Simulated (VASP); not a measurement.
# Ca2O3 (Im-3m) in VASP: further runs

Runs on Ca2O3. Level: PBE. Tasks: single point, relaxation of cell and atoms.

Program: VASP 6.6.1. These are calculated values, not measurements. Logs are shortened: lines on timing, memory, paths and dates and some standing lists are left out, and cuts for length are marked.

## Step 1: The cell of the first run

It takes space group Im-3m (No. 229, cubic). Conventional cell: a = 6.521 Å, b = 6.521 Å, c = 6.521 Å, α = 90.00°, β = 90.00°, γ = 90.00°. Ca (site symmetry -3m) has 6 O at 2.39 Å and 6 Ca at 3.26 Å within 3.3 Å. O (site symmetry 4mm) has 1 O at 2.02 Å and 4 Ca at 2.39 Å within 2.7 Å.

The cell was generated, and may not be a known phase.

## Step 2: Single point, PBE

INCAR reads:

```
SYSTEM = Ca2O3
PREC     = Accurate       ! precision mode
ENCUT    = 520            ! plane-wave cutoff, eV
EDIFF    = 1E-6           ! SCF threshold, eV
ISMEAR   = 0              ! smearing method
SIGMA    = 0.1            ! smearing width, eV
LREAL    = .FALSE.        ! projectors in reciprocal space
LASPH    = .TRUE.         ! aspherical terms in the spheres
NELM     = 100            ! most SCF steps
ALGO     = Normal         ! electronic algorithm
ISIF     = 2              ! what is computed and relaxed
LWAVE    = .FALSE.        ! write WAVECAR
LCHARG   = .FALSE.        ! write CHGCAR
GGA      = PE             ! functional
NBANDS   = 49             ! bands
```

KPOINTS reads:

```
Automatic mesh
0
G
  8 8 8
  0 0 0
```

POSCAR reads:

```
Ca2O3
1.0
   -3.2603486647      3.2603486647      3.2603486647
    3.2603486647     -3.2603486647      3.2603486647
    3.2603486647      3.2603486647     -3.2603486647
Ca O
4 6
Direct
    0.5000000000      0.5000000000      0.5000000000
    0.0000000000      0.0000000000      0.5000000000
    0.0000000000      0.5000000000      0.0000000000
    0.5000000000      0.0000000000      0.0000000000
    0.0000000000      0.3450127878      0.3450127878
    0.0000000000      0.6549872122      0.6549872122
    0.3450127878      0.0000000000      0.3450127878
    0.6549872122      0.0000000000      0.6549872122
    0.3450127878      0.3450127878      0.0000000000
    0.6549872122      0.6549872122      0.0000000000
```

Potentials or basis: VASP PAW PBE potentials, release 64 (Ca_sv, O).

On the command line:

```
$ cat potpaw_PBE.64/Ca_sv/POTCAR potpaw_PBE.64/O/POTCAR > POTCAR
$ mpirun -np 1 vasp_std > vasp.out
```

OUTCAR:

```text
SYSTEM = Ca2O3
   PREC = Accurate
   ENCUT = 520
   EDIFF = 1E-6
   ISMEAR = 0
   LREAL = .FALSE.
   LASPH = .TRUE.
   NELM = 100
   ISIF = 2
   GGA = PE

 ion  position               nearest neighbor table
   1  0.500  0.500  0.500-   6 2.39   8 2.39  10 2.39   9 2.39   7 2.39   5 2.39
   2  0.000  0.000  0.500-   5 2.39   6 2.39   7 2.39   8 2.39   9 2.39  10 2.39
   3  0.000  0.500  0.000-   5 2.39   6 2.39   7 2.39   9 2.39  10 2.39   8 2.39
   4  0.500  0.000  0.000-   5 2.39   7 2.39   8 2.39   9 2.39  10 2.39   6 2.39
   5  0.000  0.345  0.345-   1 2.39   2 2.39   3 2.39   4 2.39
   6  0.000  0.655  0.655-   2 2.39   3 2.39   4 2.39   1 2.39
   7  0.345  0.000  0.345-   1 2.39   2 2.39   4 2.39   3 2.39
   8  0.655  0.000  0.655-   2 2.39   3 2.39   4 2.39   1 2.39
   9  0.345  0.345  0.000-   1 2.39   3 2.39   4 2.39   2 2.39
  10  0.655  0.655  0.000-   2 2.39   3 2.39   4 2.39   1 2.39

  LATTYP: Found a body centered cubic cell.
 ALAT       =     6.5206973294

  Lattice vectors:

 A1 = (  -3.2603486647,   3.2603486647,   3.2603486647)
 A2 = (   3.2603486647,  -3.2603486647,   3.2603486647)
 A3 = (   3.2603486647,   3.2603486647,  -3.2603486647)

Analysis of symmetry for initial positions (statically):
=====================================================================
 Subroutine PRICEL returns:
 Original cell was already a primitive cell.

 Routine SETGRP: Setting up the symmetry group for a
 body centered cubic supercell.

 Subroutine GETGRP returns: Found 48 space group operations
 (whereof 48 operations were pure point group operations)
 out of a pool of 48 trial point group operations.

The static configuration has the point symmetry O_h .

Analysis of symmetry for dynamics (positions and initial velocities):
=====================================================================
 Subroutine PRICEL returns:
 Original cell was already a primitive cell.

 Routine SETGRP: Setting up the symmetry group for a
 body centered cubic supercell.

 Subroutine GETGRP returns: Found 48 space group operations
 (whereof 48 operations were pure point group operations)
 out of a pool of 48 trial point group operations.

The dynamic configuration has the point symmetry O_h .

 Subroutine INISYM returns: Found 48 space group operations
 (whereof 48 operations are pure point group operations),
 and found     1 'primitive' translations

----------------------------------------------------------------------------------------

                                     Primitive cell

  volume of cell :     138.6284

  direct lattice vectors                    reciprocal lattice vectors
    -3.260348665  3.260348665  3.260348665     0.000000000  0.153357831  0.153357831
     3.260348665 -3.260348665  3.260348665     0.153357831  0.000000000  0.153357831
     3.260348665  3.260348665 -3.260348665     0.153357831  0.153357831  0.000000000

  length of vectors
     5.647089538  5.647089538  5.647089538     0.216880725  0.216880725  0.216880725

  position of ions in fractional coordinates (direct lattice)
     0.500000000  0.500000000  0.500000000
     0.000000000  0.000000000  0.500000000
     0.000000000  0.500000000  0.000000000
     0.500000000  0.000000000  0.000000000
     0.000000000  0.345012788  0.345012788
     0.000000000  0.654987212  0.654987212
     0.345012788  0.000000000  0.345012788
     0.654987212  0.000000000  0.654987212
     0.345012788  0.345012788  0.000000000
     0.654987212  0.654987212  0.000000000

  ion indices of the primitive-cell ions
   primitive index   ion index
                 1           1
                 2           2
                 3           3
                 4           4
                 5           5
                 6           6
                 7           7
                 8           8
                 9           9
                10          10

----------------------------------------------------------------------------------------

 KPOINTS: Automatic mesh

Automatic generation of k-mesh.
 Grid dimensions read from file:
 generate k-points for:    8    8    8

 Generating k-lattice:

  Cartesian coordinates                     Fractional coordinates (reciprocal lattice)
     0.000000000  0.019169729  0.019169729     0.125000000  0.000000000  0.000000000
     0.019169729  0.000000000  0.019169729     0.000000000  0.125000000  0.000000000
     0.019169729  0.019169729  0.000000000     0.000000000  0.000000000  0.125000000

  Length of vectors
     0.027110091  0.027110091  0.027110091

  Shift w.r.t. Gamma in fractional coordinates (k-lattice)
     0.000000000  0.000000000  0.000000000

 Subroutine IBZKPT returns following result:
 ===========================================

 Found     29 irreducible k-points:

 Following reciprocal coordinates:
            Coordinates               Weight
  0.000000  0.000000  0.000000      1.000000
  0.125000  0.000000  0.000000     12.000000
  0.250000  0.000000  0.000000     12.000000
  0.375000  0.000000  0.000000     12.000000
  0.500000  0.000000  0.000000      6.000000
  0.125000  0.125000  0.000000     24.000000
[... 16 lines left out ...]
 -0.250000  0.250000  0.250000      6.000000
 -0.375000  0.375000  0.250000     24.000000
 [... further k-points ...]
   k-points           NKPTS =     29   k-points in BZ     NKDIM =     29   number of bands    NBANDS=     49
   number of dos      NEDOS =    301   number of ions     NIONS =     10
   total plane-waves  NPLWV =  74088
   dimension x,y,z NGX =    42 NGY =   42 NGZ =   42
   dimension x,y,z NGXF=    84 NGYF=   84 NGZF=   84
   ions per type =               4   6
   NGX,Y,Z   is equivalent  to a cutoff of  12.36, 12.36, 12.36 a.u.
   NGXF,Y,Z  is equivalent  to a cutoff of  24.73, 24.73, 24.73 a.u.
 SYSTEM =  Ca2O3
   PREC   = accura    normal or accurate (medium, high low for compatibility)
   ISTART =      0    job   : 0-new  1-cont  2-samecut
   ICHARG =      2    charge: 1-file 2-atom 10-const
   ISPIN  =      1    spin polarized calculation?
   LNONCOLLINEAR =      F non collinear calculations
   LSORBIT =      F    spin-orbit coupling
   LASPH  =      T    aspherical Exc in radial PAW
   ENCUT  =  520.0 eV  38.22 Ry    6.18 a.u.  10.50 10.50 10.50*2*pi/ulx,y,z
   NELM   =    100;   NELMIN=  2; NELMDL= -5     # of ELM steps
   EDIFF  = 0.1E-05   stopping-criterion for ELM
   LREAL  =      F    real-space projection
   EDIFFG = 0.1E-04   stopping-criterion for IOM
   NSW    =      0    number of steps for IOM
   IBRION =     -1    ionic relax: 0-MD 1-quasi-New 2-CG
   NFREE  =      0    steps in history (QN), initial steepest desc. (CG)
   ISIF   =      2    stress and relaxation
   ISYM   =      2    0-nonsym 1-usesym 2-fastsym
   POTIM  = 0.5000    time-step for ionic-motion
   TEBEG  =    0.0;   TEEND  =   0.0 temperature during run
   PSTRESS=    0.0 pullay stress
   NELECT =      76.0000    total number of electrons
   NUPDOWN=      -1.0000    fix difference up-down
   EMIN   =  10.00;   EMAX   =-10.00  energy-range for DOS
   EFERMI =   0.00;   METHOD = LEGACY
   ISMEAR =     0;   SIGMA  =   0.10  broadening in eV -4-tet -1-fermi 0-gaus
   EFERMI_NEDOS =   21; number of points for ismear=-14 and -15
   IALGO  =     38    algorithm
   IMIX   =      4    mixing-type and parameters
     AMIX     =   0.40;   BMIX     =  1.00
     AMIX_MAG =   1.60;   BMIX_MAG =  1.00
  volume/ion in A,a.u.               =      13.86        93.55
  Fermi-wavevector in a.u.,A,eV,Ry     =   1.339868  2.531983 24.425805  1.795246
  Thomas-Fermi vector in A             =   2.468226
   LORBIT       =      0    0 simple, 1 ext, 2 COOP (PROOUT), +10 PAW based schemes
   GGA     = PE    functional components
   LHFCALC =     F    Hartree Fock is set to
   AEXX    =    0.0000 exact exchange contribution
   IVDW    =     0    specifies the selected vdW correction
   LEPSILON=     F    determine dielectric tensor
   LRPA    =     F    only Hartree local field effects (RPA)
 non-spin polarized calculation
 Gauss-broadening in eV      SIGMA  =   0.10
  energy-cutoff  :      520.00
  volume of cell :      138.63
 maximum number of plane-waves:      3784
 NGX is ok and might be reduce to    42

 number of electron      76.0000044 magnetization

 Free energy of the ion-electron system (eV)
  ---------------------------------------------------
  ext. energy  EPLUGINS =         0.00000000
  ---------------------------------------------------
  free energy    TOTEN  =       -57.31734190 eV

  energy without entropy =      -57.30267639  energy(sigma->0) =      -57.31000914

 E-fermi :   2.6753     XC(G=0): -10.1138

 val. band max:        2.6535371545   @ k =  -0.3750   0.3750   0.3750
 cond. band min:       2.6903317514   @ k =   0.5000   0.5000   0.3750
 fundamental gap:      0.0367945969
 Fermi energy:         2.6753477344

 k-point     1 :       0.0000    0.0000    0.0000
  band No.  band energies     occupation
      1     -36.2144      2.00000
      2     -36.1096      2.00000
      3     -36.1096      2.00000
      4     -36.1096      2.00000
      5     -17.7884      2.00000
      6     -17.7884      2.00000
[... 41 lines left out ...]
     48       9.5135      0.00000
     49       9.5334      0.00000

 k-point     2 :       0.1250    0.0000    0.0000
  band No.  band energies     occupation
      1     -36.2103      2.00000
      2     -36.1134      2.00000
      3     -36.1098      2.00000
      4     -36.1097      2.00000
      5     -17.7804      2.00000
      6     -17.7801      2.00000
[... 41 lines left out ...]
     48       9.3801      0.00000
     49       9.5331      0.00000

 k-point     3 :       0.2500    0.0000    0.0000
  band No.  band energies     occupation
      1     -36.1986      2.00000
      2     -36.1244      2.00000
      3     -36.1104      2.00000
      4     -36.1099      2.00000
      5     -17.7634      2.00000
      6     -17.7531      2.00000
[... 1081 lines left out ...]
     48       9.1912      0.00000
     49       9.4296      0.00000

 k-point    24 :      -0.3750    0.3750    0.2500
  band No.  band energies     occupation
      1     -36.1747      2.00000
      2     -36.1463      2.00000
      3     -36.1424      2.00000
      4     -36.0794      2.00000
      5     -17.9573      2.00000
      6     -17.8597      2.00000
[... 41 lines left out ...]
     48       9.5064      0.00000
     49       9.5529      0.00000

 [... further k-points ...]
[... 5 lines left out ...]
  --------------------------------------------------------------------------------------
  -------------------------------------------------------------------------------------
  Total        0.4144813      0.4144813      0.4144813     -0.0000000     -0.0000000     -0.0000000
  in kB        4.7903074      4.7903074      4.7903074     -0.0000000     -0.0000000     -0.0000000
  external PRESSURE =       4.7903074 kB  Pullay stress =       0.0000000 kB

 VOLUME and BASIS-vectors are now :
 -----------------------------------------------------------------------------
  energy-cutoff  :      520.00
  volume of cell :      138.63
      direct lattice vectors                 reciprocal lattice vectors
    -3.260348665  3.260348665  3.260348665     0.000000000  0.153357831  0.153357831
     3.260348665 -3.260348665  3.260348665     0.153357831  0.000000000  0.153357831
     3.260348665  3.260348665 -3.260348665     0.153357831  0.153357831  0.000000000

 POSITION                                       TOTAL-FORCE (eV/Angst)
 -----------------------------------------------------------------------------------
      1.63017      1.63017      1.63017        -0.000000      0.000000      0.000000
      1.63017      1.63017     -1.63017        -0.000000      0.000000      0.000000
      1.63017     -1.63017      1.63017        -0.000000      0.000000     -0.000000
     -1.63017      1.63017      1.63017        -0.000000      0.000000     -0.000000
      2.24972      0.00000      0.00000         0.021323      0.000000      0.000000
      4.27097      0.00000      0.00000        -0.021323      0.000000      0.000000
      0.00000      2.24972      0.00000        -0.000000      0.021323      0.000000
      0.00000      4.27097      0.00000        -0.000000     -0.021323      0.000000
      0.00000      0.00000      2.24972        -0.000000      0.000000      0.021323
      0.00000      0.00000      4.27097        -0.000000      0.000000     -0.021323
 -----------------------------------------------------------------------------------
    total drift:                                0.000000      0.000000     -0.000000

  FREE ENERGIE OF THE ION-ELECTRON SYSTEM (eV)
  ---------------------------------------------------
  free  energy   TOTEN  =       -57.3173418991 eV

  energy  without entropy=      -57.3026763858  energy(sigma->0) =      -57.31000914
```

Wall time 2 min (1 thread of Intel Xeon 6975P-C (Granite Rapids), shared host); peak memory 0.33 GiB.

Results:

```
Free energy            : -57.3173 eV
Pressure               : 0.5 GPa
Largest force          : 0.021 eV/Å
Band gap on the k mesh : zero (bands 38 and 39 overlap by 0.42 eV)
```

Forces in eV/Å, atoms in the order of the input:
```
Ca   0.000  0.000  0.000
Ca   0.000  0.000  0.000
Ca   0.000  0.000  0.000
Ca   0.000  0.000  0.000
O    0.021  0.000  0.000
O   -0.021  0.000  0.000
O    0.000  0.021  0.000
O    0.000 -0.021  0.000
O    0.000  0.000  0.021
O    0.000  0.000 -0.021
```

Levels at points of the mesh, in eV from the Fermi level:
```tsv
k point	band 35	band 36	band 37	band 38	band 39	band 40	band 41	band 42
(0.00, 0.00, 0.00)	-1.92	-1.92	-1.92	0.30	0.30	0.30	3.82	3.82
(0.50, 0.00, 0.00)	-1.81	-1.73	-1.38	-0.52	0.16	0.59	4.57	4.94
(0.50, 0.50, 0.50)	-1.06	-1.06	-1.06	-0.12	-0.12	-0.12	4.36	4.36
```

Caveat: semilocal functionals underestimate gaps, and a narrow one can read as zero.

(Continued in part 2 of 2.)

The gap in the log of VASP goes by the Fermi energy; the results here count the filled bands.